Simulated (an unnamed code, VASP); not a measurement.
SnO2 in VASP and in the unnamed code

The input INCAR:

```
ALGO = Normal
EDIFF = 1E-6
ENCUT = 520
GGA = PS
ISIF = 2
ISMEAR = 0
LASPH = T
LCHARG = F
LREAL = F
LWAVE = F
NBANDS = 64
NELM = 80
PREC = Accurate
SIGMA = 0.05
```

The input KPOINTS:

```
k-points
0
Gamma
  6 6 6
```

File POSCAR:

```
SnO2
1.0
    3.1002707489      1.7899421515      5.1137932579
   -3.1002707489      1.7899421515      5.1137932579
    0.0000000000     -3.5798843028      5.1137932580
Sn O
4 8
Direct
    0.8646807174      0.8646807174      0.8646807174
    0.3648245829      0.3648245829      0.8648190111
    0.3648245829      0.8648190111      0.3648245829
    0.8648190111      0.3648245829      0.3648245829
    0.1235003534      0.6233501671      0.6233501671
    0.6233501671      0.1235003534      0.6233501671
    0.6233501671      0.6233501671      0.1235003534
    0.6062113146      0.6062113146      0.6062113146
    0.1234715296      0.1234715296      0.1234715296
    0.1060883083      0.1060883083      0.6062369573
    0.1060883083      0.6062369573      0.1060883083
    0.6062369573      0.1060883083      0.1060883083
```

Input for the unnamed code:

```yaml
crystal:
  lattice:
    - [3.1002707489, 1.7899421515, 5.1137932579]
    - [-3.1002707489, 1.7899421515, 5.1137932579]
    - [0.0, -3.5798843028, 5.113793258]
  atoms:
    - { symbol: Sn, position: [0.8646807174, 0.8646807174, 0.8646807174] }
    - { symbol: Sn, position: [0.3648245829, 0.3648245829, 0.8648190111] }
    - { symbol: Sn, position: [0.3648245829, 0.8648190111, 0.3648245829] }
    - { symbol: Sn, position: [0.8648190111, 0.3648245829, 0.3648245829] }
    - { symbol: O, position: [0.1235003534, 0.6233501671, 0.6233501671] }
    - { symbol: O, position: [0.6233501671, 0.1235003534, 0.6233501671] }
    - { symbol: O, position: [0.6233501671, 0.6233501671, 0.1235003534] }
    - { symbol: O, position: [0.6062113146, 0.6062113146, 0.6062113146] }
    - { symbol: O, position: [0.1234715296, 0.1234715296, 0.1234715296] }
    - { symbol: O, position: [0.1060883083, 0.1060883083, 0.6062369573] }
    - { symbol: O, position: [0.1060883083, 0.6062369573, 0.1060883083] }
    - { symbol: O, position: [0.6062369573, 0.1060883083, 0.1060883083] }
basis:
  ecutwfc: 520.0
kpoints:
  mp_grid: { grid: [6, 6, 6] }
hamiltonian:
  xc: pbesol
  pseudopotentials: { kind: paw, paw: { folder: soft_1 } }
scf:
  occupations: { method: gaussian, width: 0.05 }
output:
  forces: true
  stress: true
  eigenvalues: true
```

Alike in both runs: task single point; functional PBEsol; k mesh 6 × 6 × 6; occupations gaussian, width 0.05 eV; no spin polarisation.

|  | VASP | unnamed code |
| --- | --- | --- |
| version | VASP 6.6.1 | unnamed code |
| potentials or method | VASP PAW PBE potentials, release 64 (Sn_d, O) | scalar-relativistic, plane waves, PAW |
| plane-wave cutoff (eV) | 520 | 520 |
| valence electrons in the cell | 104 | 104 |

The unnamed code gave:

```
gap on the k mesh at the Fermi level (eV)                     : 2.43
least direct gap on the mesh (eV)                             : 2.44
pressure (GPa)                                                : -1.3
traceless stress, the component that is largest in VASP (GPa) : -10.91
rms of the force components (eV/Å)                            : 0.664
```

Estimate VASP's values.

gap on the k mesh at the Fermi level (eV): 2.41; least direct gap on the mesh (eV): 2.42; pressure (GPa): -0.6; traceless stress, the component that is largest in VASP (GPa): -11.20; rms of the force components (eV/Å): 0.630.

VASP's potentials were made for PBE, not for PBEsol, and the unnamed code warns of the same on its side. Atom by atom the forces differ by 0.034 eV/Å (rms over components). The functional is the same, so the differences come from potentials, cutoffs and numerics.

Time and hardware:

- unnamed code: 49 s of wall time on 2 threads of an Arm Neoverse N1, started by `dft run input.yaml --threads 2 --pin off --max-ram 4096MiB --backend cpu --events-out ev --progress --plain --runs-dir out`.

Each run was timed once on a host shared with other jobs, which can slow it. A time includes anything else that the run computed. The unnamed code was a development build.
